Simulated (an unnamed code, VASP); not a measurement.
## One calculation of BN, two programs

The input INCAR:

```
  ALGO = Normal
  DIPOL = 0.5 0.5 0.500
  EDIFF = 1E-6
  ENCUT = 520
  GGA_COMPAT = False
  IDIPOL = 3
  ISIF = 2
  ISMEAR = 0
  LASPH = True
  LCHARG = False
  LDIPOL = True
  LREAL = False
  LWAVE = False
  NBANDS = 11
  NELM = 120
  NELMDL = -8
  PREC = Accurate
  SIGMA = 0.02
```

KPOINTS

```
k-points
0
Gamma
  12 12 1
```

The input POSCAR:

```
BN
1.0
    2.3490000000      0.0000000000      0.0000000000
   -1.1745000000      2.0342936735      0.0000000000
    0.0000000000      0.0000000000     28.0000000000
B N
1 1
Direct
    0.3333333333      0.6666666667      0.5076607143
    0.6666666667      0.3333333333      0.4923392857
```

Input for the unnamed code:

```yaml
crystal:
  lattice:
    - [2.349, 0.0, 0.0]
    - [-1.1745, 2.0342936735, 0.0]
    - [0.0, 0.0, 28.0]
  atoms:
    - { symbol: B, position: [0.3333333333, 0.6666666667, 0.5076607143] }
    - { symbol: "N", position: [0.6666666667, 0.3333333333, 0.4923392857] }
  periodic: [true, true, false]
basis:
  ecutwfc: 420
kpoints:
  mp_grid: { grid: [12, 12, 1] }
hamiltonian:
  xc: lda
scf:
  occupations: { method: gaussian, width: 0.02 }
output:
  forces: true
  stress: true
  eigenvalues: true
  write_density: true
  write_potential: true
  elf: true
  volumetric_format: npy
```

Alike in both runs: task single point; functional LDA; k mesh 12 × 12 × 1; occupations gaussian, width 0.02 eV; no spin polarisation.

|  | VASP | unnamed code |
| --- | --- | --- |
| version | VASP 6.6.1 | unnamed code |
| potentials or method | VASP PAW LDA potentials, release 64 (B, N), cutoff 520 eV | scalar-relativistic, plane waves, PAW |
| valence electrons in the cell | 8 | 8 |

```tsv
	VASP	unnamed code	unnamed code less VASP
gap on the k mesh at the Fermi level (eV)	2.00	2.00	+0.001
least direct gap on the mesh (eV)	2.00	2.00	+0.001
rms of the force components (eV/Å)	3.569	3.583	+0.0136
```

LDA's correlation is that of Perdew and Zunger in VASP and of Perdew and Wang (1992) in the unnamed code. Atom by atom the forces differ by 0.014 eV/Å (rms over components). The unnamed code's warnings: xc potential rough in thin density.

Time and hardware:

- unnamed code: 2.3 s of wall time on 1 thread of an Intel Xeon 6975P-C (Granite Rapids), started by `dft run input.yaml --threads 1 --pin off --max-ram 3072MiB --backend cpu --events-out ev --progress --plain --runs-dir out`.

Each run was timed once on a shared host, so it is rough. A run may also have computed things that aren't shown. The unnamed code was a development build.
